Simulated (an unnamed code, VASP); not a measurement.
## Ga4P3N in VASP and in the unnamed code

```
CELL_PARAMETERS angstrom
3.69630 0.00000 0.00000
-1.84815 3.20109 0.00000
0.00000 0.00000 12.14333
ATOMIC_POSITIONS crystal
N 0.66667 0.33333 0.99802
P 0.66667 0.33333 0.49935
P 0.33333 0.66667 0.76382
P 0.33333 0.66667 0.23516
Ga 0.66667 0.33333 0.83684
Ga 0.66667 0.33333 0.30557
Ga 0.33333 0.66667 0.57042
Ga 0.33333 0.66667 0.04083
```

Alike in both runs: task single point; functional PBE; k mesh 12 × 12 × 2; occupations fermi-dirac, width 0.02 eV; no spin polarisation.

|  | VASP | unnamed code |
| --- | --- | --- |
| version | VASP 6.6.1 | unnamed code |
| potentials or method | VASP PAW PBE potentials, release 64 (N, P, Ga_d) | plane waves, PAW |
| plane-wave cutoff (eV) | 520 | 420 |
| valence electrons in the cell | 72 | 72 |

VASP gave:

| Quantity | Value |
| --- | --- |
| pressure (GPa) | 3.0 |
| traceless stress, the component that is largest in VASP (GPa) | 0.15 |
| rms of the force components (eV/Å) | 0.041 |

Estimate the unnamed code's values.

pressure (GPa): 3.0; traceless stress, the component that is largest in VASP (GPa): 0.15; rms of the force components (eV/Å): 0.045.

Atom by atom the forces differ by 0.006 eV/Å (rms over components).

Run times:

- unnamed code: 19 s of wall time on 2 threads of an AMD EPYC 7R13 (Zen 3), started by `dft run input.yaml --threads 2 --pin off --max-ram 20275MiB --backend cpu --events-out ev --progress --plain --runs-dir out`.

Each run was timed once on a host shared with other jobs, which can slow it. A run may also have computed things that aren't shown. The unnamed code was a development build. These times show the scale of the cost.
